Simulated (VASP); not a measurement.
A run of VASP 6.6.1:

The input INCAR:

```
SYSTEM = Nb
  PREC = Accurate
  ENCUT = 520
  EDIFF = 1E-7
  ISMEAR = -1
  SIGMA = 0.08
  LREAL = .False.
  LASPH = .True.
  NELM = 80
  ALGO = Normal
  ISIF = 2
  LWAVE = .False.
  LCHARG = .True.
  GGA = PE
  LELF = .True.
  LVHAR = .True.
  NBANDS = 12
```

Contents of KPOINTS:

```
regular mesh
0
Gamma
  16 16 16
  0 0 0
```

File POSCAR:

```
Nb
1.0
   -1.6658721214      1.6658721214      1.6658721214
    1.6658721214     -1.6658721214      1.6658721214
    1.6658721214      1.6658721214     -1.6658721214
Nb
1
Direct
    0.0000000000      0.0000000000      0.0000000000
```

Potentials or basis: VASP PAW PBE potentials, release 64 (Nb_sv).

Run with:

```console
$ cat potpaw_PBE.64/Nb_sv/POTCAR > POTCAR
$ mpirun -np 1 vasp_std > vasp.out
```

Hardware: 1 thread of Intel(R) Xeon(R) 6975P-C (Granite Rapids) (shared host).

Question: How long does it take, and how much memory?

Answer: Wall time 12 s on 1 thread of Intel(R) Xeon(R) 6975P-C (Granite Rapids) (shared host), peak memory 0.16 GiB. Counts: scf iterations 14, k points 145.
